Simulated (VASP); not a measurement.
# BaTe (Fm-3m) in VASP: settings compared

The runs below take BaTe through relaxation of cell and atoms, with PBEsol, LDA, PBE, r2SCAN.

Everything below comes from runs of VASP 6.6.1. Logs are shortened: lines on timing, memory, paths and dates and some standing lists are left out, and cuts for length are marked.

**1. The cell of the first run**

The structure is cubic, space group Fm-3m (No. 225). Conventional cell: a = 7.067 Å, b = 7.067 Å, c = 7.067 Å, α = 90.00°, β = 90.00°, γ = 90.00°. Ba (site symmetry m-3m) has 6 Te at 3.53 Å within 4.6 Å. Te (site symmetry m-3m) has 6 Ba at 3.53 Å within 4.6 Å.

**2. Relaxation of cell and atoms, PBEsol**

INCAR reads:

```
SYSTEM = BaTe
  PREC = Accurate
  ENCUT = 600
  EDIFF = 1E-6
  ISMEAR = -1
  SIGMA = 0.02
  LREAL = .False.
  LASPH = .True.
  NELM = 100
  ALGO = Normal
  ISIF = 3
  LWAVE = .False.
  LCHARG = .False.
  GGA = PS
  IBRION = 2
  NSW = 80
  EDIFFG = -0.005
```

KPOINTS reads:

```
Automatic mesh
0
Gamma
  6 6 6
  0 0 0
```

POSCAR reads:

```
BaTe
1.0
    0.0000000000      3.5333946272      3.5333946272
    3.5333946272      0.0000000000      3.5333946272
    3.5333946272      3.5333946272      0.0000000000
Ba Te
1 1
Direct
    0.0000000000      0.0000000000      0.0000000000
    0.5000000000      0.5000000000      0.5000000000
```

Potentials or basis: VASP PAW PBE potentials, release 64 (Ba_sv, Te).

The run is started by

```console
> cat potpaw_PBE.64/Ba_sv/POTCAR potpaw_PBE.64/Te/POTCAR > POTCAR
> mpirun -np 1 vasp_std > vasp.out
```

OUTCAR:

```text
SYSTEM = BaTe
   PREC = Accurate
   ENCUT = 600
   EDIFF = 1E-6
   ISMEAR = -1
   LREAL = .False.
   LASPH = .True.
   NELM = 100
   ISIF = 3
   GGA = PS
   IBRION = 2
   NSW = 80
   EDIFFG = -0.005

 ion  position               nearest neighbor table
   1  0.000  0.000  0.000-   2 3.53   2 3.53   2 3.53   2 3.53   2 3.53   2 3.53
   2  0.500  0.500  0.500-   1 3.53   1 3.53   1 3.53   1 3.53   1 3.53   1 3.53

  LATTYP: Found a face centered cubic cell.
 ALAT       =     7.0667892544

  Lattice vectors:

 A1 = (   0.0000000000,   3.5333946272,   3.5333946272)
 A2 = (   3.5333946272,   0.0000000000,   3.5333946272)
 A3 = (   3.5333946272,   3.5333946272,   0.0000000000)

Analysis of symmetry for initial positions (statically):
=====================================================================
 Subroutine PRICEL returns:
 Original cell was already a primitive cell.

 Routine SETGRP: Setting up the symmetry group for a
 face centered cubic supercell.

 Subroutine GETGRP returns: Found 48 space group operations
 (whereof 48 operations were pure point group operations)
 out of a pool of 48 trial point group operations.

The static configuration has the point symmetry O_h .

Analysis of symmetry for dynamics (positions and initial velocities):
=====================================================================
 Subroutine PRICEL returns:
 Original cell was already a primitive cell.

 Routine SETGRP: Setting up the symmetry group for a
 face centered cubic supercell.

 Subroutine GETGRP returns: Found 48 space group operations
 (whereof 48 operations were pure point group operations)
 out of a pool of 48 trial point group operations.

The dynamic configuration has the point symmetry O_h .

 Subroutine INISYM returns: Found 48 space group operations
 (whereof 48 operations are pure point group operations),
 and found     1 'primitive' translations

----------------------------------------------------------------------------------------

                                     Primitive cell

  volume of cell :      88.2280

  direct lattice vectors                    reciprocal lattice vectors
     0.000000000  3.533394627  3.533394627    -0.141506979  0.141506979  0.141506979
     3.533394627  0.000000000  3.533394627     0.141506979 -0.141506979  0.141506979
     3.533394627  3.533394627  0.000000000     0.141506979  0.141506979 -0.141506979

  length of vectors
     4.996974603  4.996974603  4.996974603     0.245097278  0.245097278  0.245097278

  position of ions in fractional coordinates (direct lattice)
     0.000000000  0.000000000  0.000000000
     0.500000000  0.500000000  0.500000000

  ion indices of the primitive-cell ions
   primitive index   ion index
                 1           1
                 2           2

----------------------------------------------------------------------------------------

 KPOINTS: Automatic mesh

Automatic generation of k-mesh.
 Grid dimensions read from file:
 generate k-points for:    6    6    6

 Generating k-lattice:

  Cartesian coordinates                     Fractional coordinates (reciprocal lattice)
    -0.023584497  0.023584497  0.023584497     0.166666667  0.000000000  0.000000000
     0.023584497 -0.023584497  0.023584497     0.000000000  0.166666667  0.000000000
     0.023584497  0.023584497 -0.023584497     0.000000000  0.000000000  0.166666667

  Length of vectors
     0.040849546  0.040849546  0.040849546

  Shift w.r.t. Gamma in fractional coordinates (k-lattice)
     0.000000000  0.000000000  0.000000000

 Subroutine IBZKPT returns following result:
 ===========================================

 Found     16 irreducible k-points:

 Following reciprocal coordinates:
            Coordinates               Weight
  0.000000  0.000000  0.000000      1.000000
  0.166667  0.000000  0.000000      8.000000
  0.333333  0.000000  0.000000      8.000000
  0.500000  0.000000  0.000000      4.000000
  0.166667  0.166667  0.000000      6.000000
  0.333333  0.166667  0.000000     24.000000
[... 8 lines left out ...]
 -0.333333  0.333333  0.166667     24.000000
 -0.333333  0.500000  0.166667     12.000000
   k-points           NKPTS =     16   k-points in BZ     NKDIM =     16   number of bands    NBANDS=     12
   number of dos      NEDOS =    301   number of ions     NIONS =      2
   total plane-waves  NPLWV =  64000
   dimension x,y,z NGX =    40 NGY =   40 NGZ =   40
   dimension x,y,z NGXF=    80 NGYF=   80 NGZF=   80
   ions per type =               1   1
   NGX,Y,Z   is equivalent  to a cutoff of  13.31, 13.31, 13.31 a.u.
   NGXF,Y,Z  is equivalent  to a cutoff of  26.62, 26.62, 26.62 a.u.
 SYSTEM =  BaTe
   PREC   = accura    normal or accurate (medium, high low for compatibility)
   ISTART =      0    job   : 0-new  1-cont  2-samecut
   ICHARG =      2    charge: 1-file 2-atom 10-const
   ISPIN  =      1    spin polarized calculation?
   LNONCOLLINEAR =      F non collinear calculations
   LSORBIT =      F    spin-orbit coupling
   LASPH  =      T    aspherical Exc in radial PAW
   ENCUT  =  600.0 eV  44.10 Ry    6.64 a.u.   9.98  9.98  9.98*2*pi/ulx,y,z
   NELM   =    100;   NELMIN=  2; NELMDL= -5     # of ELM steps
   EDIFF  = 0.1E-05   stopping-criterion for ELM
   LREAL  =      F    real-space projection
   EDIFFG = -.5E-02   stopping-criterion for IOM
   NSW    =     80    number of steps for IOM
   IBRION =      2    ionic relax: 0-MD 1-quasi-New 2-CG
   NFREE  =      1    steps in history (QN), initial steepest desc. (CG)
   ISIF   =      3    stress and relaxation
   ISYM   =      2    0-nonsym 1-usesym 2-fastsym
   POTIM  = 0.5000    time-step for ionic-motion
   TEBEG  =    0.0;   TEEND  =   0.0 temperature during run
   PSTRESS=    0.0 pullay stress
   NELECT =      16.0000    total number of electrons
   NUPDOWN=      -1.0000    fix difference up-down
   EMIN   =  10.00;   EMAX   =-10.00  energy-range for DOS
   EFERMI =   0.00;   METHOD = LEGACY
   ISMEAR =    -1;   SIGMA  =   0.02  broadening in eV -4-tet -1-fermi 0-gaus
   EFERMI_NEDOS =   21; number of points for ismear=-14 and -15
   IALGO  =     38    algorithm
   IMIX   =      4    mixing-type and parameters
     AMIX     =   0.40;   BMIX     =  1.00
     AMIX_MAG =   1.60;   BMIX_MAG =  1.00
  volume/ion in A,a.u.               =      44.11       297.70
  Fermi-wavevector in a.u.,A,eV,Ry     =   0.926643  1.751102 11.682890  0.858668
  Thomas-Fermi vector in A             =   2.052628
   LORBIT       =      0    0 simple, 1 ext, 2 COOP (PROOUT), +10 PAW based schemes
   GGA     = PS    functional components
   LHFCALC =     F    Hartree Fock is set to
   AEXX    =    0.0000 exact exchange contribution
   IVDW    =     0    specifies the selected vdW correction
   LEPSILON=     F    determine dielectric tensor
   LRPA    =     F    only Hartree local field effects (RPA)
 conjugate gradient relaxation of ions
 non-spin polarized calculation
  energy-cutoff  :      600.00
  volume of cell :       88.23
 maximum number of plane-waves:      2956
   NGX = 19   NGY = 19   NGZ = 19

--------------------------------------- Ionic step        1  -------------------------------------------

 number of electron      16.0000000 magnetization

 Free energy of the ion-electron system (eV)
  ---------------------------------------------------
  ext. energy  EPLUGINS =         0.00000000
  ---------------------------------------------------
  free energy    TOTEN  =        -9.17727184 eV

  energy without entropy =       -9.17727184  energy(sigma->0) =       -9.17727184

------------------------ aborting loop because EDIFF is reached ----------------------------------------

  FORCE on cell =-STRESS in cart. coord.  units (eV):
  Direction    XX          YY          ZZ          XY          YZ          ZX
  --------------------------------------------------------------------------------------
  -------------------------------------------------------------------------------------
  Total       -0.6636539     -0.6636539     -0.6636539      0.0000000     -0.0000000      0.0000000
  in kB      -12.0516295    -12.0516295    -12.0516295      0.0000000     -0.0000000      0.0000000
  external PRESSURE =     -12.0516295 kB  Pullay stress =       0.0000000 kB

 VOLUME and BASIS-vectors are now :
 -----------------------------------------------------------------------------
  energy-cutoff  :      600.00
  volume of cell :       88.23
      direct lattice vectors                 reciprocal lattice vectors
     0.000000000  3.533394627  3.533394627    -0.141506979  0.141506979  0.141506979
     3.533394627  0.000000000  3.533394627     0.141506979 -0.141506979  0.141506979
     3.533394627  3.533394627  0.000000000     0.141506979  0.141506979 -0.141506979

 POSITION                                       TOTAL-FORCE (eV/Angst)
 -----------------------------------------------------------------------------------
      0.00000      0.00000      0.00000         0.000000      0.000000      0.000000
      3.53339      3.53339      3.53339        -0.000000     -0.000000     -0.000000
 -----------------------------------------------------------------------------------
    total drift:                                0.000000     -0.000000     -0.000000

  FREE ENERGIE OF THE ION-ELECTRON SYSTEM (eV)
  ---------------------------------------------------
  free  energy   TOTEN  =        -9.1772718391 eV
[... 17 lines left out ...]
 VOLUME and BASIS-vectors are now :
 -----------------------------------------------------------------------------
  energy-cutoff  :      600.00
  volume of cell :       84.06
      direct lattice vectors                 reciprocal lattice vectors
     0.000000000  3.476831298  3.476831298    -0.143809106  0.143809106  0.143809106
     3.476831298 -0.000000000  3.476831298     0.143809106 -0.143809106  0.143809106
     3.476831298  3.476831298  0.000000000     0.143809106  0.143809106 -0.143809106

 POSITION                                       TOTAL-FORCE (eV/Angst)
 -----------------------------------------------------------------------------------
      0.00000      0.00000      0.00000         0.000000      0.000000      0.000000
      3.47683      3.47683      3.47683        -0.000000     -0.000000     -0.000000
 -----------------------------------------------------------------------------------
    total drift:                                0.000000     -0.000000     -0.000000

  FREE ENERGIE OF THE ION-ELECTRON SYSTEM (eV)
  ---------------------------------------------------
  free  energy   TOTEN  =        -9.1910165274 eV

  energy  without entropy=       -9.1910165274  energy(sigma->0) =       -9.19101653

--------------------------------------- Ionic step        3  -------------------------------------------

 number of electron      16.0000000 magnetization

 Free energy of the ion-electron system (eV)
  ---------------------------------------------------
  ext. energy  EPLUGINS =         0.00000000
  ---------------------------------------------------
  free energy    TOTEN  =        -9.19139295 eV

  energy without entropy =       -9.19139295  energy(sigma->0) =       -9.19139295

 E-fermi :   2.6864     XC(G=0):  -8.4638

 val. band max:        2.2381771278   @ k =   0.0000   0.0000   0.0000
 cond. band min:       3.6381059312   @ k =   0.5000   0.5000   0.0000
 fundamental gap:      1.3999288034
 Fermi energy:         2.6864030591

 k-point     1 :       0.0000    0.0000    0.0000
  band No.  band energies     occupation
      1     -24.7095      2.00000
      2      -9.8511      2.00000
      3      -9.8511      2.00000
      4      -9.8511      2.00000
      5      -7.3710      2.00000
      6       2.2382      2.00000
      7       2.2382      2.00000
      8       2.2382      2.00000
      9       5.0425      0.00000
     10       5.0941      0.00000
     11       5.0941      0.00000
     12       5.0941      0.00000

 k-point     2 :       0.1667    0.0000    0.0000
  band No.  band energies     occupation
      1     -24.7059      2.00000
      2      -9.9867      2.00000
      3      -9.8543      2.00000
      4      -9.8543      2.00000
      5      -7.1604      2.00000
      6       1.3966      2.00000
      7       1.8423      2.00000
      8       1.8423      2.00000
      9       5.1270      0.00000
     10       5.4392      0.00000
     11       5.4392      0.00000
     12       6.1674      0.00000
[... 221 lines left out ...]
 VOLUME and BASIS-vectors are now :
 -----------------------------------------------------------------------------
  energy-cutoff  :      600.00
  volume of cell :       84.62
      direct lattice vectors                 reciprocal lattice vectors
     0.000000000  3.484533508  3.484533508    -0.143491230  0.143491230  0.143491230
     3.484533508 -0.000000000  3.484533508     0.143491230 -0.143491230  0.143491230
     3.484533508  3.484533508  0.000000000     0.143491230  0.143491230 -0.143491230

 POSITION                                       TOTAL-FORCE (eV/Angst)
 -----------------------------------------------------------------------------------
      0.00000      0.00000      0.00000         0.000000      0.000000      0.000000
      3.48453      3.48453      3.48453         0.000000      0.000000      0.000000
 -----------------------------------------------------------------------------------
    total drift:                                0.000000     -0.000000     -0.000000

  FREE ENERGIE OF THE ION-ELECTRON SYSTEM (eV)
  ---------------------------------------------------
  free  energy   TOTEN  =        -9.1913929459 eV

  energy  without entropy=       -9.1913929459  energy(sigma->0) =       -9.19139295

 reached required accuracy - stopping structural energy minimisation
```

It took 54 s on 1 thread of AMD EPYC 7R13 (Zen 3), shared host; peak memory 0.21 GiB.

Results:

- Free energy: -9.1914 eV
- Relaxed volume: 42.31 Å³/atom
- Relaxed cell: a = 4.928 Å, b = 4.928 Å, c = 4.928 Å, α = 60.00°, β = 60.00°, γ = 60.00°
- Space group after relaxing (to 0.1 Å): Fm-3m (No. 225)
- Energy gained by relaxing: 7.1 meV/atom
- Ionic steps: 3
- Pressure after relaxing: 0.0 GPa
- Band gap on the k mesh: 1.40 eV (least direct gap 1.79 eV)

The path:
```csv
step,energy change (eV),largest force (eV/Å),pressure (GPa),volume (Å³)
1,0.0000,0.0000,-1.21,88.23
2,-0.0137,0.0000,0.22,84.06
3,-0.0141,0.0000,0.00,84.62
```

Final structure:
```
Ba Te
1.0
     0.00000    3.48453    3.48453
     3.48453    0.00000    3.48453
     3.48453    3.48453    0.00000
Ba Te
1 1
Direct
  0.00000 0.00000 0.00000
  0.50000 0.50000 0.50000
```

Levels at points of the mesh, in eV from the valence-band top:
```csv
k point,band 6,band 7,band 8,band 9,band 10,band 11
"(0.00, 0.00, 0.00)",0.00,0.00,0.00,2.80,2.86,2.86
"(0.50, 0.00, 0.00)",-2.32,-1.17,-1.17,4.09,4.73,4.88
"(0.50, 0.50, 0.00)",-1.16,-0.39,-0.39,1.40,4.44,4.59
```

Caveat: the PAW data sets were made with another functional, which shifts forces and pressure a little; spin-orbit coupling is left out, which moves the levels of the heavy elements.

(Part 1 of 2 ends here.)
